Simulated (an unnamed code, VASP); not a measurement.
Ag in VASP and in the unnamed code

File INCAR:

```
ALGO = Normal
EDIFF = 1E-8
ENCUT = 520
GGA = CA
ISIF = 2
ISMEAR = -1
LASPH = True
LCHARG = False
LEFG = True
LREAL = False
LWAVE = False
NBANDS = 30
NELM = 100
PREC = Accurate
SIGMA = 0.08
```

The input KPOINTS:

```
k-points
0
Gamma
  14 14 4
```

Contents of POSCAR:

```
Ag
1.0
    2.9241795655      0.0000000000      0.0000000000
   -1.4620897828      2.5324137891      0.0000000000
    0.0000000000      0.0000000000     10.1315940382
Ag
4
Direct
    0.3333333333      0.6666666667      0.2500000000
    0.6666666667      0.3333333333      0.7500000000
    0.0000000000      0.0000000000      0.0000000000
    0.0000000000      0.0000000000      0.5000000000
```

Input for the unnamed code:

```yaml
crystal:
  lattice:
    - [2.9241795655, 0.0, 0.0]
    - [-1.4620897828, 2.5324137891, 0.0]
    - [0.0, 0.0, 10.1315940382]
  atoms:
    - { symbol: Ag, position: [0.3333333333, 0.6666666667, 0.25] }
    - { symbol: Ag, position: [0.6666666667, 0.3333333333, 0.75] }
    - { symbol: Ag, position: [0.0, 0.0, 0.0] }
    - { symbol: Ag, position: [0.0, 0.0, 0.5] }
kpoints:
  mp_grid: { grid: [14, 14, 4] }
scf:
  occupations: { method: fermi_dirac, width: 0.08 }
hamiltonian:
  xc: lda
  pseudopotentials: { kind: all_electron, datasets: crystal }
output:
  forces: true
  stress: true
  eigenvalues: true
  efg: { contact_densities: true }
```

Change from the starting cell: volume scaled by 1.04, crystal datasets.

Alike in both runs: task electric field gradients; functional LDA; k mesh 14 × 14 × 4; occupations fermi-dirac, width 0.08 eV; no spin polarisation.

|  | VASP | unnamed code |
| --- | --- | --- |
| version | VASP 6.6.1 | unnamed code |
| potentials or method | VASP PAW LDA potentials, release 64 (Ag), cutoff 520 eV | all-electron PAW with datasets made for the crystal, scalar-relativistic |

|  | VASP | unnamed code | unnamed code less VASP |
| --- | --- | --- | --- |
| pressure (GPa) | -13.3 | -13.5 | -0.15 |
| traceless stress, the component that is largest in VASP (GPa) | -1.92 | -1.88 | +0.032 |
| size of Vzz on the site where it differs most (V/Å²) | 9.0 | 3.8 | -5.19 |

LDA's correlation is that of Perdew and Zunger in VASP and of Perdew and Wang (1992) in the unnamed code. The unnamed code ran all-electron here, and VASP with PAW potentials.

Time and hardware:

|  | VASP | unnamed code |
| --- | --- | --- |
| wall time | not given | 16 s |
| run on | 1 core | 1 thread |
| processor | Intel Xeon Platinum 8259CL (Skylake/Cascade Lake) | Arm Neoverse V2 |
| launch command | `mpirun -np 1 vasp_std > vasp.out` | `dft run input.yaml --threads 1 --pin off --max-ram 6144MiB --backend cpu --events-out ev --progress --plain --runs-dir out` |

Each time is that of a single run on a shared host, so it is rough. A run may also have computed things that aren't shown. The unnamed code was a development build.
